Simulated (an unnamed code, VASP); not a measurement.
# One calculation of GaSb, two programs

```
Ga Sb
1.0
    -0.11602    3.07280    3.07280
     3.07280   -0.11602    3.07280
     3.07280    3.07280   -0.11602
Ga Sb
1 1
Direct
  0.99750 0.99750 0.99750
  0.25250 0.25250 0.25250
```

Change from the starting cell: epitaxial_111 strain +4.0%.

Alike in both runs: task single point; functional PBE; k mesh 8 × 8 × 8; occupations fermi-dirac, width 0.02 eV; no spin polarisation.

|  | VASP | unnamed code |
| --- | --- | --- |
| version | VASP 6.6.1 | unnamed code |
| potentials or method | VASP PAW PBE potentials, release 64 (Ga_d, Sb) | plane waves, PAW |
| plane-wave cutoff (eV) | 500 | 420 |
| valence electrons in the cell | 18 | 28 |

The unnamed code gave:

```
pressure (GPa)                                                : -0.8
traceless stress, the component that is largest in VASP (GPa) : 1.25
rms of the force components (eV/Å)                            : 0.035
```

Q: Estimate VASP's values.

A: Pressure (GPa): -0.8; traceless stress, the component that is largest in VASP (GPa): 1.25; rms of the force components (eV/Å): 0.037.

Atom by atom the forces differ by 0.002 eV/Å (rms over components). The functional is the same, so the differences come from potentials, cutoffs and numerics. VASP's potentials hold 18 valence electrons a cell and the unnamed code's 28, so a difference there can come from the potentials and not from the codes.

Spin-orbit coupling is off throughout.
